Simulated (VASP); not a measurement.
# TiSi16 (a cell with a defect) in VASP: a series of runs

TiSi16 (a cell with a defect) is run at these levels: PBE; tasks: single point.

Program: VASP 6.6.1. These are calculated values, not measurements. Logs are shortened: lines on timing, memory, paths and dates and some standing lists are left out, and cuts for length are marked.

## (1) The cell of the first run

The cell holds a defect, 17 atoms: a = 7.679 Å, b = 7.679 Å, c = 7.679 Å, α = 60.00°, β = 60.00°, γ = 60.00°.

## (2) Single point, PBE

Contents of INCAR:

```
  PREC = Accurate
  ENCUT = 400
  EDIFF = 1E-6
  ISMEAR = -1
  SIGMA = 0.05
  LREAL = False
  LASPH = True
  NELM = 120
  ALGO = Normal
  ISIF = 2
  LWAVE = False
  LCHARG = False
  GGA = PE
  NBANDS = 52
  GGA_COMPAT = False
```

Contents of KPOINTS:

```
regular mesh
0
Gamma
  2 2 2
```

Contents of POSCAR:

```
TiSi16
1.0
    0.0000000000      5.4300000000      5.4300000000
    5.4300000000      0.0000000000      5.4300000000
    5.4300000000      5.4300000000      0.0000000000
Si Ti
16 1
Direct
   -0.0200460405      0.0204696133      0.0235267035
    0.0765009208      0.1464272560      0.1553222836
    0.0300368324     -0.0232228361      0.5425966851
    0.1417034991      0.1252394107      0.6581860037
   -0.0198158379      0.5060957643      0.0164272560
    0.1402302026      0.6566758748      0.1156261510
   -0.0079281768      0.5263812155      0.5027163904
    0.1224769797      0.6147237569      0.6452946593
    0.4678084715     -0.0061878453     -0.0123941068
    0.6334162063      0.0852394107      0.0945027624
    0.5358103131      0.0057550645      0.4594567219
    0.6446685083      0.1120718232      0.6250736648
    0.5137016575      0.4867403315     -0.0266666667
    0.6138213628      0.6177255985      0.1137661142
    0.5266942910      0.4743922652      0.4691620626
    0.6284990792      0.6268232044      0.5975782689
    0.2355156538      0.2613535912      0.2635635359
```

Potentials or basis: VASP PAW PBE potentials, release 64 (Si, Ti_sv).

Command:

```bash
$ cat potpaw_PBE.64/Si/POTCAR potpaw_PBE.64/Ti_sv/POTCAR > POTCAR
$ mpirun -np 1 vasp_std > vasp.out
```

OUTCAR:

```text
PREC = Accurate
   ENCUT = 400
   EDIFF = 1E-6
   ISMEAR = -1
   LREAL = False
   LASPH = True
   NELM = 120
   ISIF = 2
   GGA = PE

 ion  position               nearest neighbor table
   1  0.980  0.020  0.024-   2 2.23  10 2.26   6 2.30   4 2.31
   2  0.077  0.146  0.155-   1 2.23   5 2.26  17 2.41   9 2.49   3 2.49
   3  0.030  0.977  0.543-   8 2.29   4 2.36  12 2.44   2 2.49  17 2.69
   4  0.142  0.125  0.658-   1 2.31   3 2.36  17 2.49  11 2.52   7 2.53
   5  0.980  0.506  0.016-   2 2.26  14 2.31   8 2.33   6 2.58  17 2.73
   6  0.140  0.657  0.116-   1 2.30  13 2.38   7 2.43  17 2.49   5 2.58
   7  0.992  0.526  0.503-   8 2.28  16 2.30   6 2.43   4 2.53  17 2.74
   8  0.122  0.615  0.645-   7 2.28   3 2.29   5 2.33  15 2.56
   9  0.468  0.994  0.988-  10 2.30  12 2.31  14 2.36   2 2.49  17 2.97
  10  0.633  0.085  0.095-   1 2.26   9 2.30  11 2.33  13 2.52  17 2.55
  11  0.536  0.006  0.459-  10 2.33  16 2.39  12 2.40   4 2.52  17 2.72
  12  0.645  0.112  0.625-  15 2.29   9 2.31  11 2.40   3 2.44
  13  0.514  0.487  0.973-  14 2.34  16 2.36   6 2.38  10 2.52  17 2.76
  14  0.614  0.618  0.114-  15 2.24   5 2.31  13 2.34   9 2.36
  15  0.527  0.474  0.469-  14 2.24  12 2.29  16 2.41   8 2.56
  16  0.628  0.627  0.598-   7 2.30  13 2.36  11 2.39  15 2.41
  17  0.236  0.261  0.264-   2 2.41   4 2.49   6 2.49  10 2.55   3 2.69  11 2.72   5 2.73   7 2.74
                            13 2.76   9 2.97

  LATTYP: Found a face centered cubic cell.
 ALAT       =    10.8600000000

  Lattice vectors:

 A1 = (   0.0000000000,   5.4300000000,   5.4300000000)
 A2 = (   5.4300000000,   0.0000000000,   5.4300000000)
 A3 = (   5.4300000000,   5.4300000000,   0.0000000000)

Analysis of symmetry for initial positions (statically):
=====================================================================
 Subroutine PRICEL returns:
 Original cell was already a primitive cell.

 Routine SETGRP: Setting up the symmetry group for a
 face centered cubic supercell.

 Subroutine GETGRP returns: Found  1 space group operations
 (whereof  1 operations were pure point group operations)
 out of a pool of 48 trial point group operations.

The static configuration has the point symmetry C_1 .

Analysis of symmetry for dynamics (positions and initial velocities):
=====================================================================
 Subroutine PRICEL returns:
 Original cell was already a primitive cell.

 Routine SETGRP: Setting up the symmetry group for a
 face centered cubic supercell.

 Subroutine GETGRP returns: Found  1 space group operations
 (whereof  1 operations were pure point group operations)
 out of a pool of 48 trial point group operations.

The dynamic configuration has the point symmetry C_1 .

 Subroutine INISYM returns: Found  1 space group operations
 (whereof  1 operations are pure point group operations),
 and found     1 'primitive' translations

----------------------------------------------------------------------------------------

                                     Primitive cell

  volume of cell :     320.2060

  direct lattice vectors                    reciprocal lattice vectors
     0.000000000  5.430000000  5.430000000    -0.092081031  0.092081031  0.092081031
     5.430000000  0.000000000  5.430000000     0.092081031 -0.092081031  0.092081031
     5.430000000  5.430000000  0.000000000     0.092081031  0.092081031 -0.092081031

  length of vectors
     7.679179644  7.679179644  7.679179644     0.159489025  0.159489025  0.159489025

  position of ions in fractional coordinates (direct lattice)
     0.979953960  0.020469613  0.023526704
     0.076500921  0.146427256  0.155322284
     0.030036832  0.976777164  0.542596685
     0.141703499  0.125239411  0.658186004
     0.980184162  0.506095764  0.016427256
     0.140230203  0.656675875  0.115626151
[... 9 lines left out ...]
     0.628499079  0.626823204  0.597578269
     0.235515654  0.261353591  0.263563536

  ion indices of the primitive-cell ions
   primitive index   ion index
                 1           1
                 2           2
                 3           3
                 4           4
                 5           5
                 6           6
[... 9 lines left out ...]
                16          16
                17          17

----------------------------------------------------------------------------------------

 KPOINTS: regular mesh

Automatic generation of k-mesh.
 Grid dimensions read from file:
 generate k-points for:    2    2    2

 Generating k-lattice:

  Cartesian coordinates                     Fractional coordinates (reciprocal lattice)
    -0.046040516  0.046040516  0.046040516     0.500000000  0.000000000  0.000000000
     0.046040516 -0.046040516  0.046040516     0.000000000  0.500000000  0.000000000
     0.046040516  0.046040516 -0.046040516     0.000000000  0.000000000  0.500000000

  Length of vectors
     0.079744512  0.079744512  0.079744512

  Shift w.r.t. Gamma in fractional coordinates (k-lattice)
     0.000000000  0.000000000  0.000000000

 Subroutine IBZKPT returns following result:
 ===========================================

 Found      8 irreducible k-points:

 Following reciprocal coordinates:
            Coordinates               Weight
  0.000000  0.000000  0.000000      1.000000
  0.500000  0.000000  0.000000      1.000000
  0.000000  0.500000  0.000000      1.000000
  0.000000  0.000000  0.500000      1.000000
  0.500000  0.500000  0.500000      1.000000
  0.500000  0.500000  0.000000      1.000000
  0.000000  0.500000  0.500000      1.000000
  0.500000  0.000000  0.500000      1.000000
   k-points           NKPTS =      8   k-points in BZ     NKDIM =      8   number of bands    NBANDS=     52
   number of dos      NEDOS =    301   number of ions     NIONS =     17
   total plane-waves  NPLWV = 125000
   dimension x,y,z NGX =    50 NGY =   50 NGZ =   50
   dimension x,y,z NGXF=   100 NGYF=  100 NGZF=  100
   ions per type =              16   1
   NGX,Y,Z   is equivalent  to a cutoff of  10.82, 10.82, 10.82 a.u.
   NGXF,Y,Z  is equivalent  to a cutoff of  21.65, 21.65, 21.65 a.u.
 SYSTEM =  unknown system
   PREC   = accura    normal or accurate (medium, high low for compatibility)
   ISTART =      0    job   : 0-new  1-cont  2-samecut
   ICHARG =      2    charge: 1-file 2-atom 10-const
   ISPIN  =      1    spin polarized calculation?
   LNONCOLLINEAR =      F non collinear calculations
   LSORBIT =      F    spin-orbit coupling
   LASPH  =      T    aspherical Exc in radial PAW
   ENCUT  =  400.0 eV  29.40 Ry    5.42 a.u.  12.52 12.52 12.52*2*pi/ulx,y,z
   NELM   =    120;   NELMIN=  2; NELMDL= -5     # of ELM steps
   EDIFF  = 0.1E-05   stopping-criterion for ELM
   LREAL  =      F    real-space projection
   EDIFFG = 0.1E-04   stopping-criterion for IOM
   NSW    =      0    number of steps for IOM
   IBRION =     -1    ionic relax: 0-MD 1-quasi-New 2-CG
   NFREE  =      0    steps in history (QN), initial steepest desc. (CG)
   ISIF   =      2    stress and relaxation
   ISYM   =      2    0-nonsym 1-usesym 2-fastsym
   POTIM  = 0.5000    time-step for ionic-motion
   TEBEG  =    0.0;   TEEND  =   0.0 temperature during run
   PSTRESS=    0.0 pullay stress
   NELECT =      76.0000    total number of electrons
   NUPDOWN=      -1.0000    fix difference up-down
   EMIN   =  10.00;   EMAX   =-10.00  energy-range for DOS
   EFERMI =   0.00;   METHOD = LEGACY
   ISMEAR =    -1;   SIGMA  =   0.05  broadening in eV -4-tet -1-fermi 0-gaus
   EFERMI_NEDOS =   21; number of points for ismear=-14 and -15
   IALGO  =     38    algorithm
   IMIX   =      4    mixing-type and parameters
     AMIX     =   0.40;   BMIX     =  1.00
     AMIX_MAG =   1.60;   BMIX_MAG =  1.00
  volume/ion in A,a.u.               =      18.84       127.11
  Fermi-wavevector in a.u.,A,eV,Ry     =   1.013607  1.915439 13.978610  1.027399
  Thomas-Fermi vector in A             =   2.146786
   LORBIT       =      0    0 simple, 1 ext, 2 COOP (PROOUT), +10 PAW based schemes
   GGA     = PE    functional components
   LHFCALC =     F    Hartree Fock is set to
   AEXX    =    0.0000 exact exchange contribution
   IVDW    =     0    specifies the selected vdW correction
   LEPSILON=     F    determine dielectric tensor
   LRPA    =     F    only Hartree local field effects (RPA)
 non-spin polarized calculation
  energy-cutoff  :      400.00
  volume of cell :      320.21
 maximum number of plane-waves:      5817
   NGX = 25   NGY = 25   NGZ = 25

 number of electron      75.9999997 magnetization

 Free energy of the ion-electron system (eV)
  ---------------------------------------------------
  ext. energy  EPLUGINS =         0.00000000
  ---------------------------------------------------
  free energy    TOTEN  =       -91.01550312 eV

  energy without entropy =      -90.92191123  energy(sigma->0) =      -90.96870718

 E-fermi :   6.8330     XC(G=0):  -9.7855

 val. band max:        6.8303628321   @ k =   0.5000   0.5000   0.0000
 cond. band min:       6.8645358647   @ k =   0.5000   0.5000   0.5000
 fundamental gap:      0.0341730325
 Fermi energy:         6.8329968180

 k-point     1 :       0.0000    0.0000    0.0000
  band No.  band energies     occupation
      1     -49.9396      2.00000
      2     -26.3245      2.00000
      3     -26.2979      2.00000
      4     -26.2763      2.00000
      5      -5.7172      2.00000
      6      -3.4922      2.00000
[... 42 lines left out ...]
     49       8.2660      0.00000
     50       8.5637      0.00000

 k-point     2 :       0.5000    0.0000    0.0000
  band No.  band energies     occupation
      1     -49.9396      2.00000
      2     -26.3245      2.00000
      3     -26.2979      2.00000
      4     -26.2763      2.00000
      5      -5.0299      2.00000
      6      -4.7900      2.00000
[... 310 lines left out ...]
 k-point     8 :       0.5000    0.0000    0.5000
  band No.  band energies     occupation
      1     -49.9395      2.00000
      2     -26.3245      2.00000
      3     -26.2979      2.00000
      4     -26.2763      2.00000
      5      -4.7489      2.00000
      6      -4.5624      2.00000
[... 42 lines left out ...]
     49       9.7434      0.00000
     50      10.3638      0.00000
 [bands above 50 left out]

------------------------ aborting loop because EDIFF is reached ----------------------------------------

  FORCE on cell =-STRESS in cart. coord.  units (eV):
  Direction    XX          YY          ZZ          XY          YZ          ZX
  --------------------------------------------------------------------------------------
  -------------------------------------------------------------------------------------
  Total        4.5225963      6.8293025      7.1110026      1.8841721     -2.0825773      1.1495813
  in kB       22.6291852     34.1709812     35.5804910      9.4276111    -10.4203480      5.7520253
  external PRESSURE =      30.7935525 kB  Pullay stress =       0.0000000 kB

 VOLUME and BASIS-vectors are now :
 -----------------------------------------------------------------------------
  energy-cutoff  :      400.00
  volume of cell :      320.21
      direct lattice vectors                 reciprocal lattice vectors
     0.000000000  5.430000000  5.430000000    -0.092081031  0.092081031  0.092081031
     5.430000000  0.000000000  5.430000000     0.092081031 -0.092081031  0.092081031
     5.430000000  5.430000000  0.000000000     0.092081031  0.092081031 -0.092081031

 POSITION                                       TOTAL-FORCE (eV/Angst)
 -----------------------------------------------------------------------------------
      0.23890      5.44890      5.43230        -0.796336     -0.290353     -0.141623
      1.63850      1.25880      1.21050        -0.313622      1.097869     -0.251918
      8.25020      3.10940      5.46700         0.496931     -1.047846     -0.417862
      4.25400      4.34340      1.44950        -0.168286     -0.222399      0.778775
      2.83730      5.41160      8.07050         0.665120     -0.213577      1.425827
      4.19360      1.38930      4.32720        -0.377642     -0.170107     -0.941345
[... 9 lines left out ...]
      6.64850      6.65760      6.81640         0.072799     -0.584387     -0.263824
      2.85030      2.71000      2.69800        -0.444675      0.395277      0.581721
 -----------------------------------------------------------------------------------
    total drift:                                0.000083     -0.000161     -0.000063

  FREE ENERGIE OF THE ION-ELECTRON SYSTEM (eV)
  ---------------------------------------------------
  free  energy   TOTEN  =       -91.0155031224 eV

  energy  without entropy=      -90.9219112334  energy(sigma->0) =      -90.96870718
```

Wall time 2 min (1 thread of Intel Xeon 8481C, shared host); peak memory 0.37 GiB.

Results:

```
Free energy            : -91.0155 eV
Pressure               : 3.1 GPa
Largest force          : 2.345 eV/Å
Band gap on the k mesh : zero (bands 38 and 39 overlap by 0.23 eV)
```

Forces on the atoms (eV/Å):
```
Si  -0.796 -0.290 -0.142
Si  -0.314  1.098 -0.252
Si   0.497 -1.048 -0.418
Si  -0.168 -0.222  0.779
Si   0.665 -0.214  1.426
Si  -0.378 -0.170 -0.941
Si  -0.942  0.062 -0.380
Si  -0.911  1.148  0.971
Si   0.228 -0.125 -0.643
Si   0.833 -0.379  0.500
Si   0.730  0.699 -0.988
Si  -0.908  0.071  0.238
Si  -0.094 -0.007 -0.178
Si  -0.288 -0.579  0.458
Si   2.218  0.145 -0.747
Si   0.073 -0.584 -0.264
Ti  -0.445  0.395  0.582
```

Levels at points of the mesh, in eV from the Fermi level:
```tsv
k point	band 36	band 37	band 38	band 39	band 40	band 41
(0.00, 0.00, 0.00)	-0.74	-0.45	-0.30	-0.23	-0.03	0.09
(0.50, 0.00, 0.00)	-1.02	-0.17	-0.08	0.07	0.27	0.61
(0.00, 0.50, 0.00)	-1.02	-0.11	-0.03	0.24	0.33	0.57
(0.00, 0.00, 0.50)	-0.84	-0.11	-0.07	0.18	0.45	0.56
(0.50, 0.50, 0.50)	-0.98	-0.28	-0.07	0.03	0.42	0.59
(0.50, 0.50, 0.00)	-1.49	-0.58	0.00	0.73	0.75	1.06
(0.00, 0.50, 0.50)	-1.56	-0.57	-0.02	0.61	0.76	1.08
(0.50, 0.00, 0.50)	-1.59	-0.51	-0.04	0.59	0.72	1.15
```

Caveat: the k points lie up to 0.50 Å⁻¹ apart.

## (3) Single point, PBE

Contents of INCAR:

```
ALGO     = Normal         # electronic algorithm
EDIFF    = 1E-6           # SCF threshold, eV
ENCUT    = 400            # plane-wave cutoff, eV
GGA      = PE             # functional
GGA_COMPAT= False        
ISIF     = 2              # what is computed and relaxed
ISMEAR   = -1             # smearing method
LASPH    = True           # aspherical terms in the spheres
LCHARG   = False          # write CHGCAR
LREAL    = False          # projectors in reciprocal space
LWAVE    = False          # write WAVECAR
NBANDS   = 52             # bands
NELM     = 120            # most SCF steps
PREC     = Accurate       # precision mode
SIGMA    = 0.05           # smearing width, eV
```

Contents of KPOINTS:

```
k-points
0
Gamma
  2 2 2
```

Contents of POSCAR:

```
TiSi16
1.0
    0.0000000000      5.4300000000      5.4300000000
    5.4300000000      0.0000000000      5.4300000000
    5.4300000000      5.4300000000      0.0000000000
Si Ti
16 1
Direct
   -0.0144843462      0.0179834254     -0.0041528545
    0.1320994475      0.1113627993      0.1160405157
    0.0545948435     -0.0633977901      0.5120902394
    0.0791160221      0.1508103131      0.6396132597
   -0.0088305709      0.5302486188     -0.0025874770
    0.0873664825      0.6754511971      0.1265377532
   -0.0244198895      0.5447882136      0.4890239411
    0.1560589319      0.5785819521      0.6313259669
    0.5091620626     -0.0052209945     -0.0155893186
    0.6354235727      0.1196408840      0.1494198895
    0.4791252302     -0.0041528545      0.5375966851
    0.6665745856      0.0951749540      0.6077900552
    0.4852025783      0.5017219153     -0.0021823204
    0.6420073665      0.6167771639      0.1108287293
    0.5442265193      0.4670073665      0.4801565378
    0.5828545120      0.6418968692      0.6134254144
    0.2481491713      0.2594014733      0.2581491713
```

Potentials or basis: VASP PAW PBE potentials, release 64 (Si, Ti_sv).

Command:

```bash
$ cat potpaw_PBE.64/Si/POTCAR potpaw_PBE.64/Ti_sv/POTCAR > POTCAR
$ mpirun -np 1 vasp_std > vasp.out
```

Wall time 2.1 min (1 thread of Intel Xeon 8481C, shared host); peak memory 0.37 GiB.

Results (log left out):

```
Free energy            : -90.6515 eV
Pressure               : 3.8 GPa
Largest force          : 2.433 eV/Å
Band gap on the k mesh : zero (bands 38 and 39 overlap by 0.27 eV)
```

Forces in eV/Å, atoms in the order of the input:
```
Si   0.758 -0.421  1.375
Si   1.012  0.735  0.677
Si   0.881 -1.734  0.641
Si  -0.575  0.039  0.607
Si  -1.646  1.153  0.226
Si  -1.811  1.463 -0.706
Si   0.442 -0.032 -1.261
Si  -0.588  0.740  0.131
Si   0.454  0.645  0.353
Si   0.224 -1.018 -1.367
Si   0.081 -1.288  0.218
Si   0.222  1.013  0.334
Si   0.201 -0.168  0.758
Si   0.797 -1.453 -1.074
Si  -0.138 -0.975 -0.980
Si   0.107  2.167  0.472
Ti  -0.422 -0.865 -0.404
```

Stress tensor (GPa, compression positive):
```
 3.04 -0.17  0.99
-0.17  3.54 -0.92
 0.99 -0.92  4.70
```

Levels at points of the mesh, in eV from the Fermi level:
| k point | band 36 | band 37 | band 38 | band 39 | band 40 | band 41 |
| --- | --- | --- | --- | --- | --- | --- |
| (0.00, 0.00, 0.00) | -0.78 | -0.53 | -0.48 | -0.21 | -0.13 | -0.01 |
| (0.50, 0.00, 0.00) | -1.07 | -0.32 | -0.14 | 0.04 | 0.42 | 0.45 |
| (0.00, 0.50, 0.00) | -1.14 | -0.06 | 0.06 | 0.19 | 0.46 | 0.51 |
| (0.00, 0.00, 0.50) | -1.06 | -0.27 | -0.03 | 0.11 | 0.37 | 0.59 |
| (0.50, 0.50, 0.50) | -0.99 | -0.19 | -0.11 | 0.11 | 0.43 | 0.68 |
| (0.50, 0.50, 0.00) | -1.53 | -0.53 | 0.01 | 0.57 | 0.84 | 1.16 |
| (0.00, 0.50, 0.50) | -1.62 | -0.56 | -0.06 | 0.57 | 0.75 | 1.09 |
| (0.50, 0.00, 0.50) | -1.49 | -0.52 | 0.03 | 0.67 | 0.77 | 1.02 |

Caveat: the k points lie up to 0.50 Å⁻¹ apart.

(Continued in part 2 of 2.)

The gap in the log of VASP goes by the Fermi energy; the results here count the filled bands.